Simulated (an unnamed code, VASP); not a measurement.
ZnSn in VASP and in the unnamed code

The input INCAR:

```
PREC = Accurate ; ENCUT = 500
EDIFF = 1E-6 ; ISMEAR = -1
SIGMA = 0.1 ; LREAL = F
LASPH = T ; NELM = 120
ALGO = Normal ; ISIF = 2
LWAVE = F ; LCHARG = T
GGA = PE ; LELF = T
LVHAR = T ; NBANDS = 20
GGA_COMPAT = F
```

File KPOINTS:

```
regular mesh
0
Gamma
  5 5 5
```

POSCAR

```
ZnSn
1.0
    3.3659480000      0.0000000000      0.0000000000
    0.0000000000      3.3659480000      0.0000000000
    0.0000000000      0.0000000000      3.3659480000
Sn Zn
1 1
Direct
    0.0000000000      0.0000000000      0.0000000000
    0.5000000000      0.5000000000      0.5000000000
```

Input for the unnamed code:

```yaml
crystal:
  lattice:
    - [3.365948, 0.0, 0.0]
    - [0.0, 3.365948, 0.0]
    - [0.0, 0.0, 3.365948]
  atoms:
    - { symbol: Sn, position: [0.0, 0.0, 0.0] }
    - { symbol: Zn, position: [0.5, 0.5, 0.5] }
  symmetry: { tolerance: 0.0003 }
kpoints:
  mp_grid: { grid: [5, 5, 5], shift: [0, 0, 0] }
magnetization:
  spin_polarized: false
scf:
  occupations: { method: fermi_dirac }
hamiltonian:
  pseudopotentials: { kind: paw }
  xc: pbe
basis:
  ecutwfc: 420
output:
  forces: true
  stress: true
  eigenvalues: true
  write_density: true
  write_potential: true
  elf: true
  volumetric_format: npy
```

Alike in both runs: task single point; functional PBE; k mesh 5 × 5 × 5; no spin polarisation.

```csv
,VASP,unnamed code
version,VASP 6.6.1,unnamed code
potentials or method,"VASP PAW PBE potentials, release 64 (Sn_d, Zn), cutoff 500 eV",PAW plane waves
occupations,"fermi-dirac, width 0.1 eV",fermi-dirac
valence electrons in the cell,26,26
```

|  | VASP | unnamed code | unnamed code less VASP |
| --- | --- | --- | --- |
| gap on the k mesh at the Fermi level (eV) | none | none | - |
| pressure (GPa) | 10.5 | 10.4 | -0.11 |

A gap of «none» marks a metal or a gap that the smearing closes.

The k mesh is coarse, so the values compare programs but aren't converged.
